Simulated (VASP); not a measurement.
Wanted: the native input for a VASP 6.6.1 run.

- Task: electric field gradients
- Functional: PBE
- Potentials or basis: VASP PAW PBE potentials, release 64 (N)
- Cutoff: 520 eV
- k mesh: 10 × 10 × 10
- Occupations: fermi-dirac, width 0.08 eV
- Spin: no spin polarisation
- Dipole correction: no
- Further INCAR settings: ALGO = Normal; EDIFF = 1e-08; NBANDS = 12

The structure of N lies in POSCAR:

```
N
1.0
    0.0000000000      2.0920680405      2.0920680405
    2.0920680405      0.0000000000      2.0920680405
    2.0920680405      2.0920680405      0.0000000000
N
2
Direct
    0.0000000000      0.0000000000      0.0000000000
    0.2500000000      0.2500000000      0.2500000000
```

The input as run:

INCAR

```
SYSTEM = N
  PREC = Accurate
  ENCUT = 520
  EDIFF = 1E-8
  ISMEAR = -1
  SIGMA = 0.08
  LREAL = .FALSE.
  LASPH = .TRUE.
  NELM = 80
  ALGO = Normal
  ISIF = 2
  LWAVE = .FALSE.
  LCHARG = .FALSE.
  GGA = PE
  LEFG = .TRUE.
  NBANDS = 12
```

KPOINTS

```
regular mesh
0
G
  10 10 10
  0 0 0
```

Potentials or basis: VASP PAW PBE potentials, release 64 (N).

The run is started by

```sh
$ cat potpaw_PBE.64/N/POTCAR > POTCAR
$ mpirun -np 1 vasp_std > vasp.out
```

Results of the run:

```json
{
  "Pressure": "0.6 GPa",
  "Band gap on the k mesh": "zero (bands 5 and 6 overlap by 1.54 eV)",
  "Largest electric field gradient by atom": "zero within the noise of the run"
}
```

It took 23 s on 1 thread of Intel Xeon 8259CL, with other jobs on the host, peak memory 0.13 GiB.
